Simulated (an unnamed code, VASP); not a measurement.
**SnO in VASP and in the unnamed code**

The input INCAR:

```
ALGO = Fast ; EDIFF = 1E-6
ENCUT = 520 ; GGA = PS
ISIF = 2 ; ISMEAR = 0
LASPH = True ; LCHARG = False
LREAL = False ; LWAVE = False
NBANDS = 50 ; NELM = 60
PREC = Accurate ; SIGMA = 0.15
```

File KPOINTS:

```
k-points
0
Gamma
  10 10 4
```

The input POSCAR:

```
SnO
1.0
   -2.6904553516      2.6904757566      0.0000000000
   -2.6904553516     -2.6904757566      0.0000000000
   -0.2690455352      0.2690475757      9.4948200140
Sn O
4 4
Direct
   -0.0363259251      0.9991897041      0.3713622097
    0.9120534831      0.0008102959      0.8713622097
    0.4363259251      0.5008102959      0.6286377902
    0.4879465169      0.4991897041      0.1286377902
    0.9242202977      0.5007797024      0.7500000000
   -0.0242202976      0.4992202976      0.2500000000
    0.4242202977      0.0007797023      0.7500000000
    0.4757797024      0.9992202976      0.2500000000
```

Input for the unnamed code:

```yaml
crystal:
  lattice:
    - [-2.6904553516, 2.6904757566, 0.0]
    - [-2.6904553516, -2.6904757566, 0.0]
    - [-0.2690455352, 0.2690475757, 9.494820014]
  atoms:
    - { symbol: Sn, position: [-0.0363259251, 0.9991897041, 0.3713622097] }
    - { symbol: Sn, position: [0.9120534831, 0.0008102959, 0.8713622097] }
    - { symbol: Sn, position: [0.4363259251, 0.5008102959, 0.6286377902] }
    - { symbol: Sn, position: [0.4879465169, 0.4991897041, 0.1286377902] }
    - { symbol: O, position: [0.9242202977, 0.5007797024, 0.75] }
    - { symbol: O, position: [-0.0242202976, 0.4992202976, 0.25] }
    - { symbol: O, position: [0.4242202977, 0.0007797023, 0.75] }
    - { symbol: O, position: [0.4757797024, 0.9992202976, 0.25] }
basis:
  ecutwfc: 420
kpoints:
  mp_grid: { grid: [10, 10, 4] }
hamiltonian:
  xc: pbesol
scf:
  occupations: { method: gaussian, width: 0.15 }
output:
  forces: true
  stress: true
  eigenvalues: true
```

Alike in both runs: task single point; functional PBEsol; k mesh 10 × 10 × 4; occupations gaussian, width 0.15 eV; no spin polarisation.

```csv
,VASP,unnamed code
version,VASP 6.6.1,unnamed code
potentials or method,"VASP PAW PBE potentials, release 64 (Sn_d, O)","scalar-relativistic, plane waves, PAW"
plane-wave cutoff (eV),520,420
valence electrons in the cell,80,80
```

|  | VASP | unnamed code | unnamed code less VASP |
| --- | --- | --- | --- |
| gap on the k mesh at the Fermi level (eV) | none | none | - |
| pressure (GPa) | 0.4 | 0.2 | -0.24 |
| traceless stress, the component that is largest in VASP (GPa) | -0.71 | -0.71 | 0.000 |
| rms of the force components (eV/Å) | 0.054 | 0.049 | -0.0047 |

VASP's potentials were made for PBE, not for PBEsol. Atom by atom the forces differ by 0.035 eV/Å (rms over components). A gap of «none» marks a metal or a gap that the smearing closes.

How long it took:

- unnamed code: 96 s of wall time on 2 threads of an AMD EPYC (Zen 3), started by `dft run input.yaml --threads 2 --pin off --max-ram 5120MiB --backend cpu --events-out ev --progress --plain --runs-dir out`.

Each time is that of a single run on a shared host, so it is rough. A time includes anything else that the run computed. The unnamed code was a development build.
